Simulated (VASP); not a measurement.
A run of VASP 6.6.1 is set up as follows.

Contents of INCAR:

```
  ALGO = Fast
  EDIFF = 1E-7
  ENCUT = 520
  GGA = PE
  ISIF = 2
  ISMEAR = 0
  LASPH = T
  LCHARG = F
  LREAL = F
  LWAVE = F
  NBANDS = 34
  NELM = 60
  PREC = Accurate
  SIGMA = 0.1
```

File KPOINTS:

```
k-points
0
Gamma
  10 10 10
```

The input POSCAR:

```
ReBi3
1.0
    4.6910128151      0.0000000000      0.0000000000
    0.0000000000      4.6910128151      0.0000000000
    0.0000000000      0.0000000000      4.6910128151
Re Bi
1 3
Direct
    0.0000000000      0.0000000000      0.0000000000
    0.0000000000      0.5000000000      0.5000000000
    0.5000000000      0.0000000000      0.5000000000
    0.5000000000      0.5000000000      0.0000000000
```

Potentials or basis: VASP PAW PBE potentials, release 64 (Re, Bi_d).

Run with:

```sh
$ cat potpaw_PBE.64/Re/POTCAR potpaw_PBE.64/Bi_d/POTCAR > POTCAR
$ mpirun -np 1 vasp_std > vasp.out
```

(1) What does it give for the band gap on the k mesh?

(2) Predict the pressure.

Results:

(1) zero (bands 26 and 27 overlap by 0.67 eV).

(2) -0.1 GPa.

Caveat: spin-orbit coupling is left out, which moves the levels of the heavy elements.

Cost: the PBE single point behind this (4 atoms in its input) took 6.8 min on one MPI rank of AMD EPYC 7R43 (Zen 3). The host was shared, so the time is rough.
